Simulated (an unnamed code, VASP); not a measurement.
**Li3Mg3H2: VASP beside the unnamed code**

```
CELL_PARAMETERS angstrom
2.77112 1.59991 4.23506
-2.77112 1.59991 4.23506
0.00000 -3.19981 4.23506
ATOMIC_POSITIONS crystal
Li 0.50000 0.50000 0.00000
Li 0.00000 0.50000 0.50000
Li 0.50000 0.00000 0.50000
Mg 0.00000 0.00000 0.50000
Mg 0.50000 0.00000 0.00000
Mg 0.00000 0.50000 0.00000
H 0.50000 0.50000 0.50000
H 0.00000 0.00000 0.00000
```

Alike in both runs: task relaxation of cell and atoms; functional PBE; k mesh 6 × 6 × 6; occupations gaussian, width 0.1 eV; no spin polarisation.

|  | VASP | unnamed code |
| --- | --- | --- |
| version | VASP 6.6.1 | unnamed code |
| potentials or method | VASP PAW PBE potentials, release 64 (Li_sv, Mg, H), cutoff 750 eV | scalar-relativistic, plane waves, PAW |
| valence electrons in the cell | 17 | 41 |

The unnamed code gave:

* gap on the k mesh at the Fermi level, each at its own relaxed structure (eV): none
* relaxed volume (Å³/atom): 17.42
* relaxed cell length with the largest relative difference (Å): 5.607

Q: Which values does VASP return?

A: gap on the k mesh at the Fermi level, each at its own relaxed structure (eV): none; relaxed volume (Å³/atom): 17.44; relaxed cell length with the largest relative difference (Å): 5.609.

A gap of «none» marks a metal or a gap that the smearing closes. VASP's potentials hold 17 valence electrons a cell and the unnamed code's 41, so a difference there can come from the potentials and not from the codes.

Noted on VASP's run: the volume moved by over 15 %.

Time and hardware:

- unnamed code: 20 s of wall time on 1 thread of an Intel Xeon Platinum 8488C (Sapphire Rapids), started by `dft run input.yaml --threads 1 --pin off --max-ram 2560MiB --backend cpu --events-out ev --progress --plain --runs-dir out`.

Each run was timed once on a host shared with other jobs, which can slow it. The unnamed code's time covers its whole relaxation, of 5 steps. The unnamed code was a development build. These times show the scale of the cost.
